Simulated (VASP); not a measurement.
# SiO2 (P3_121) in VASP: relaxation of the atoms with PBE

Aim: the relaxation of the atoms of SiO2 with PBE.

All numbers are computed with VASP 6.6.1; they aren't measurements. Logs are shortened: lines on timing, memory, paths and dates and some standing lists are left out, and cuts for length are marked.

### Step 1. The cell of the first run

Symmetry: P3_121, No. 152, trigonal system. Conventional cell: a = 4.916 Å, b = 4.916 Å, c = 5.409 Å, α = 90.00°, β = 90.00°, γ = 120.00°. Within 2.1 Å of Si (site symmetry 2) lie 4 O at 1.61 Å. O (site symmetry 1) has 2 Si at 1.61 Å within 2.1 Å.

### Step 2. Relaxation of the atoms, PBE

INCAR reads:

```
  PREC = Accurate
  ENCUT = 520
  EDIFF = 1E-7
  ISMEAR = -1
  SIGMA = 0.02
  LREAL = False
  LASPH = True
  NELM = 120
  ALGO = Normal
  ISIF = 2
  LWAVE = False
  LCHARG = False
  GGA = PE
  IBRION = 2
  NSW = 80
  EDIFFG = -0.02
  GGA_COMPAT = False
  NELMIN = 4
```

KPOINTS reads:

```
Automatic mesh
0
Gamma
  5 5 4
```

POSCAR reads:

```
SiO2
1.0
    4.9158000000      0.0000000000      0.0000000000
   -2.4579000000      4.2572076799      0.0000000000
    0.0000000000      0.0000000000      5.4091000000
Si O
3 6
Direct
    0.5303000000      0.0000000000      0.3333333333
    0.0000000000      0.5303000000      0.6666666667
    0.4697000000      0.4697000000      0.0000000000
    0.1462000000      0.4142000000      0.8810000000
    0.5858000000      0.7320000000      0.2143333333
    0.2680000000      0.8538000000      0.5476666667
    0.4142000000      0.1462000000      0.1190000000
    0.7320000000      0.5858000000      0.7856666667
    0.8538000000      0.2680000000      0.4523333333
```

Potentials or basis: VASP PAW PBE potentials, release 64 (Si, O).

Started as:

```
cat potpaw_PBE.64/Si/POTCAR potpaw_PBE.64/O/POTCAR > POTCAR
mpirun -np 1 vasp_std > vasp.out
```

OUTCAR:

```text
PREC = Accurate
   ENCUT = 520
   EDIFF = 1E-7
   ISMEAR = -1
   LREAL = False
   LASPH = True
   NELM = 120
   ISIF = 2
   GGA = PE
   IBRION = 2
   NSW = 80
   EDIFFG = -0.02
   NELMIN = 4

 ion  position               nearest neighbor table
   1  0.530  0.000  0.333-   5 1.61   9 1.61   7 1.61   6 1.61   3 3.06   3 3.06   2 3.06   2 3.06

   2  0.000  0.530  0.667-   6 1.61   8 1.61   4 1.61   9 1.61   3 3.06   3 3.06   1 3.06   1 3.06

   3  0.470  0.470  0.000-   7 1.61   4 1.61   5 1.61   8 1.61   1 3.06   1 3.06   2 3.06   2 3.06

   4  0.146  0.414  0.881-   3 1.61   2 1.61
   5  0.586  0.732  0.214-   1 1.61   3 1.61
   6  0.268  0.854  0.548-   2 1.61   1 1.61
   7  0.414  0.146  0.119-   3 1.61   1 1.61
   8  0.732  0.586  0.786-   2 1.61   3 1.61
   9  0.854  0.268  0.452-   1 1.61   2 1.61

  LATTYP: Found a hexagonal cell.
 ALAT       =     4.9158000000
 C/A-ratio  =     1.1003498922

  Lattice vectors:

 A1 = (   4.9158000000,   0.0000000000,   0.0000000000)
 A2 = (  -2.4579000000,   4.2572076799,   0.0000000000)
 A3 = (   0.0000000000,   0.0000000000,   5.4091000000)

Analysis of symmetry for initial positions (statically):
=====================================================================
 Subroutine PRICEL returns:
 Original cell was already a primitive cell.

 Routine SETGRP: Setting up the symmetry group for a
 hexagonal supercell.

 Subroutine GETGRP returns: Found  6 space group operations
 (whereof  2 operations were pure point group operations)
 out of a pool of 24 trial point group operations.

The static configuration has the point symmetry C_2 .
 The point group associated with its full space group is D_3 .

Analysis of symmetry for dynamics (positions and initial velocities):
=====================================================================
 Subroutine PRICEL returns:
 Original cell was already a primitive cell.

 Routine SETGRP: Setting up the symmetry group for a
 hexagonal supercell.

 Subroutine GETGRP returns: Found  6 space group operations
 (whereof  2 operations were pure point group operations)
 out of a pool of 24 trial point group operations.

The dynamic configuration has the point symmetry C_2 .
 The point group associated with its full space group is D_3 .

 Subroutine INISYM returns: Found  6 space group operations
 (whereof  2 operations are pure point group operations),
 and found     1 'primitive' translations

----------------------------------------------------------------------------------------

                                     Primitive cell

  volume of cell :     113.1994

  direct lattice vectors                    reciprocal lattice vectors
     4.915800000  0.000000000  0.000000000     0.203425689  0.117447876  0.000000000
    -2.457900000  4.257207680  0.000000000     0.000000000  0.234895752  0.000000000
     0.000000000  0.000000000  5.409100000     0.000000000  0.000000000  0.184873639

  length of vectors
     4.915800000  4.915800000  5.409100000     0.234895752  0.234895752  0.184873639

  position of ions in fractional coordinates (direct lattice)
     0.530300000  0.000000000  0.333333333
     1.000000000  0.530300000  0.666666667
     0.469700000  0.469700000  0.000000000
     0.146200000  0.414200000  0.881000000
     0.585800000  0.732000000  0.214333333
     0.268000000  0.853800000  0.547666667
     0.414200000  0.146200000  0.119000000
     0.732000000  0.585800000  0.785666667
     0.853800000  0.268000000  0.452333333

  ion indices of the primitive-cell ions
   primitive index   ion index
                 1           1
                 2           2
                 3           3
                 4           4
                 5           5
                 6           6
                 7           7
                 8           8
                 9           9

----------------------------------------------------------------------------------------

 KPOINTS: Automatic mesh

Automatic generation of k-mesh.
 Grid dimensions read from file:
 generate k-points for:    5    5    4

 Generating k-lattice:

  Cartesian coordinates                     Fractional coordinates (reciprocal lattice)
     0.040685138  0.023489575  0.000000000     0.200000000  0.000000000  0.000000000
     0.000000000  0.046979150  0.000000000     0.000000000  0.200000000  0.000000000
     0.000000000  0.000000000  0.046218410     0.000000000  0.000000000  0.250000000

  Length of vectors
     0.046979150  0.046979150  0.046218410

  Shift w.r.t. Gamma in fractional coordinates (k-lattice)
     0.000000000  0.000000000  0.000000000

 Subroutine IBZKPT returns following result:
 ===========================================

 Found     17 irreducible k-points:

 Following reciprocal coordinates:
            Coordinates               Weight
  0.000000  0.000000  0.000000      1.000000
  0.200000  0.000000  0.000000      6.000000
  0.400000 -0.000000  0.000000      6.000000
  0.200000  0.200000  0.000000      6.000000
  0.400000  0.200000  0.000000      6.000000
  0.000000  0.000000  0.250000      2.000000
[... 9 lines left out ...]
  0.200000  0.200000  0.500000      6.000000
  0.400000  0.200000  0.500000      6.000000
   k-points           NKPTS =     17   k-points in BZ     NKDIM =     17   number of bands    NBANDS=     29
   number of dos      NEDOS =    301   number of ions     NIONS =      9
   total plane-waves  NPLWV =  64000
   dimension x,y,z NGX =    40 NGY =   40 NGZ =   40
   dimension x,y,z NGXF=    80 NGYF=   80 NGZF=   80
   ions per type =               3   6
   NGX,Y,Z   is equivalent  to a cutoff of  13.53, 13.53, 12.29 a.u.
   NGXF,Y,Z  is equivalent  to a cutoff of  27.05, 27.05, 24.59 a.u.
 SYSTEM =  unknown system
   PREC   = accura    normal or accurate (medium, high low for compatibility)
   ISTART =      0    job   : 0-new  1-cont  2-samecut
   ICHARG =      2    charge: 1-file 2-atom 10-const
   ISPIN  =      1    spin polarized calculation?
   LNONCOLLINEAR =      F non collinear calculations
   LSORBIT =      F    spin-orbit coupling
   LASPH  =      T    aspherical Exc in radial PAW
   ENCUT  =  520.0 eV  38.22 Ry    6.18 a.u.   9.14  9.14 10.06*2*pi/ulx,y,z
   NELM   =    120;   NELMIN=  4; NELMDL= -5     # of ELM steps
   EDIFF  = 0.1E-06   stopping-criterion for ELM
   LREAL  =      F    real-space projection
   EDIFFG = -.2E-01   stopping-criterion for IOM
   NSW    =     80    number of steps for IOM
   IBRION =      2    ionic relax: 0-MD 1-quasi-New 2-CG
   NFREE  =      1    steps in history (QN), initial steepest desc. (CG)
   ISIF   =      2    stress and relaxation
   ISYM   =      2    0-nonsym 1-usesym 2-fastsym
   POTIM  = 0.5000    time-step for ionic-motion
   TEBEG  =    0.0;   TEEND  =   0.0 temperature during run
   PSTRESS=    0.0 pullay stress
   NELECT =      48.0000    total number of electrons
   NUPDOWN=      -1.0000    fix difference up-down
   EMIN   =  10.00;   EMAX   =-10.00  energy-range for DOS
   EFERMI =   0.00;   METHOD = LEGACY
   ISMEAR =    -1;   SIGMA  =   0.02  broadening in eV -4-tet -1-fermi 0-gaus
   EFERMI_NEDOS =   21; number of points for ismear=-14 and -15
   IALGO  =     38    algorithm
   IMIX   =      4    mixing-type and parameters
     AMIX     =   0.40;   BMIX     =  1.00
     AMIX_MAG =   1.60;   BMIX_MAG =  1.00
  volume/ion in A,a.u.               =      12.58        84.88
  Fermi-wavevector in a.u.,A,eV,Ry     =   1.229912  2.324196 20.581295  1.512683
  Thomas-Fermi vector in A             =   2.364781
   LORBIT       =      0    0 simple, 1 ext, 2 COOP (PROOUT), +10 PAW based schemes
   GGA     = PE    functional components
   LHFCALC =     F    Hartree Fock is set to
   AEXX    =    0.0000 exact exchange contribution
   IVDW    =     0    specifies the selected vdW correction
   LEPSILON=     F    determine dielectric tensor
   LRPA    =     F    only Hartree local field effects (RPA)
 conjugate gradient relaxation of ions
 non-spin polarized calculation
  energy-cutoff  :      520.00
  volume of cell :      113.20
 maximum number of plane-waves:      3068
 NGX is ok and might be reduce to    40
   NGX = 19   NGY = 19   NGZ = 21

--------------------------------------- Ionic step        1  -------------------------------------------

 number of electron      48.0000001 magnetization

 Free energy of the ion-electron system (eV)
  ---------------------------------------------------
  ext. energy  EPLUGINS =         0.00000000
  ---------------------------------------------------
  free energy    TOTEN  =       -71.02851771 eV

  energy without entropy =      -71.02851771  energy(sigma->0) =      -71.02851771

------------------------ aborting loop because EDIFF is reached ----------------------------------------

  FORCE on cell =-STRESS in cart. coord.  units (eV):
  Direction    XX          YY          ZZ          XY          YZ          ZX
  --------------------------------------------------------------------------------------
  -------------------------------------------------------------------------------------
  Total        5.1317984      5.1317984      5.2029017      0.0000000     -0.0000000      0.0000000
  in kB       72.6333573     72.6333573     73.6397242      0.0000000     -0.0000000      0.0000000
  external PRESSURE =      72.9688129 kB  Pullay stress =       0.0000000 kB
[... 110 lines left out ...]
  FREE ENERGIE OF THE ION-ELECTRON SYSTEM (eV)
  ---------------------------------------------------
  free  energy   TOTEN  =       -71.0697469839 eV

  energy  without entropy=      -71.0697469839  energy(sigma->0) =      -71.06974698

[... ionic steps 4 to 7 ...]

--------------------------------------- Ionic step        8  -------------------------------------------

 number of electron      47.9999997 magnetization

------------------------ aborting loop because EDIFF is reached ----------------------------------------

  FORCE on cell =-STRESS in cart. coord.  units (eV):
  Direction    XX          YY          ZZ          XY          YZ          ZX
  --------------------------------------------------------------------------------------
  -------------------------------------------------------------------------------------
  Total        1.6387739      1.6387739      1.9120060      0.0000000      0.0000000      0.0000000
  in kB       23.1945302     23.1945302     27.0617446      0.0000000      0.0000000      0.0000000
  external PRESSURE =      24.4836017 kB  Pullay stress =       0.0000000 kB
[... 71 lines left out ...]
  energy  without entropy=      -71.0822819273  energy(sigma->0) =      -71.08228193

--------------------------------------- Ionic step       10  -------------------------------------------

 number of electron      47.9999995 magnetization

 Free energy of the ion-electron system (eV)
  ---------------------------------------------------
  ext. energy  EPLUGINS =         0.00000000
  ---------------------------------------------------
  free energy    TOTEN  =       -71.08289302 eV

  energy without entropy =      -71.08289302  energy(sigma->0) =      -71.08289302

 E-fermi :   1.6024     XC(G=0):  -9.2481

 val. band max:        1.0904173247   @ k =   0.4000   0.2000   0.0000
 cond. band min:       6.9490898393   @ k =   0.0000   0.0000   0.0000
 fundamental gap:      5.8586725146
 Fermi energy:         1.6023504917

 k-point     1 :       0.0000    0.0000    0.0000
  band No.  band energies     occupation
      1     -18.2197      2.00000
      2     -16.7147      2.00000
      3     -16.7147      2.00000
      4     -16.0727      2.00000
      5     -16.0727      2.00000
      6     -16.0650      2.00000
[... 569 lines left out ...]
  FREE ENERGIE OF THE ION-ELECTRON SYSTEM (eV)
  ---------------------------------------------------
  free  energy   TOTEN  =       -71.0828930152 eV

  energy  without entropy=      -71.0828930152  energy(sigma->0) =      -71.08289302

 reached required accuracy - stopping structural energy minimisation
```

Run time: 9.9 min. Hardware: 1 thread of Intel Xeon 8259CL, shared host; peak memory 0.25 GiB.

What came out:

```
Free energy                  : -71.0829 eV
Energy gained by relaxing    : 6.0 meV/atom
Ionic steps                  : 10
Pressure after relaxing      : 2.4 GPa
Largest force after relaxing : 0.013 eV/Å
Band gap on the k mesh       : 5.86 eV (least direct gap 6.12 eV)
```

Forces in eV/Å, atoms in the order of the input:
```
Si  -0.013  0.000  0.000
Si   0.006 -0.011  0.000
Si   0.006  0.011  0.000
O   -0.002  0.008  0.008
O   -0.006 -0.006  0.008
O    0.008 -0.002  0.008
O    0.008  0.002 -0.008
O   -0.002 -0.008 -0.008
O   -0.006  0.006 -0.008
```

The path:
```tsv
step	energy change (eV)	largest force (eV/Å)	pressure (GPa)
1	0.0000	0.3837	7.30
2	-0.0317	0.1947	5.53
3	-0.0412	0.1085	3.87
4	-0.0458	0.1073	3.56
5	-0.0508	0.1860	2.72
6	-0.0524	0.1143	2.59
7	-0.0530	0.0549	2.45
8	-0.0532	0.0506	2.45
9	-0.0538	0.0378	2.45
10	-0.0544	0.0126	2.45
```

Final structure:
```
Si O
1.0
     4.91580    0.00000    0.00000
    -2.45790    4.25721    0.00000
     0.00000    0.00000    5.40910
Si O
3 6
Direct
  0.53455 0.00000 0.33333
  0.00000 0.53455 0.66667
  0.46545 0.46545 0.00000
  0.13573 0.40996 0.88701
  0.59004 0.72577 0.22034
  0.27423 0.86427 0.55367
  0.40996 0.13573 0.11299
  0.72577 0.59004 0.77966
  0.86427 0.27423 0.44633
```

A k mesh can miss the band edges. Expect the measured gap to be larger: semilocal functionals such as PBE lack the derivative discontinuity.
